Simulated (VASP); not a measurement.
Input of a VASP 6.6.1 run:

File INCAR:

```
SYSTEM = Mg5Sn
PREC = Accurate
ENCUT = 600
EDIFF = 1E-6
ISMEAR = 1
SIGMA = 0.15
LREAL = .False.
LASPH = .True.
NELM = 120
ALGO = Normal
ISIF = 2
LWAVE = .False.
LCHARG = .False.
GGA = PS
NBANDS = 21
GGA_COMPAT = .False.
```

File KPOINTS:

```
regular mesh
0
Gamma
  4 4 1
  0 0 0
```

File POSCAR:

```
Mg5Sn
1.0
    3.2486280000      0.0000000000      0.0000000000
   -1.6243140000      2.8133943754      0.0000000000
    0.0000000000      0.0000000000     15.4885610000
Mg Sn
5 1
Direct
    0.0000000000      0.0000000000      0.1641300000
    0.0000000000      0.0000000000      0.8358700000
    0.6666666667      0.3333333333      0.3339080000
    0.6666666667      0.3333333333      0.6660920000
    0.0000000000      0.0000000000      0.5000000000
    0.6666666667      0.3333333333      0.0000000000
```

Potentials or basis: VASP PAW PBE potentials, release 64 (Mg, Sn_d).

The run is started by

```console
$ cat potpaw_PBE.64/Mg/POTCAR potpaw_PBE.64/Sn_d/POTCAR > POTCAR
$ mpirun -np 1 vasp_std > vasp.out
```

Q: Estimate the largest force.

A: 0.222 eV/Å.

Q: Estimate the pressure.

A: -0.8 GPa.

Forces on the atoms (eV/Å):
```
Mg   0.000  0.000  0.052
Mg   0.000  0.000 -0.052
Mg   0.000  0.000 -0.222
Mg   0.000  0.000  0.222
Mg   0.000  0.000  0.000
Sn   0.000  0.000  0.000
```

Caveat: the k points lie up to 0.56 Å⁻¹ apart; the PAW data sets were made with another functional, which shifts forces and pressure a little.

The PBEsol single point behind this (6 atoms in its input) took 87 s (wall time) on one MPI rank of Intel Xeon 8259CL. The host was shared, so the time is rough.
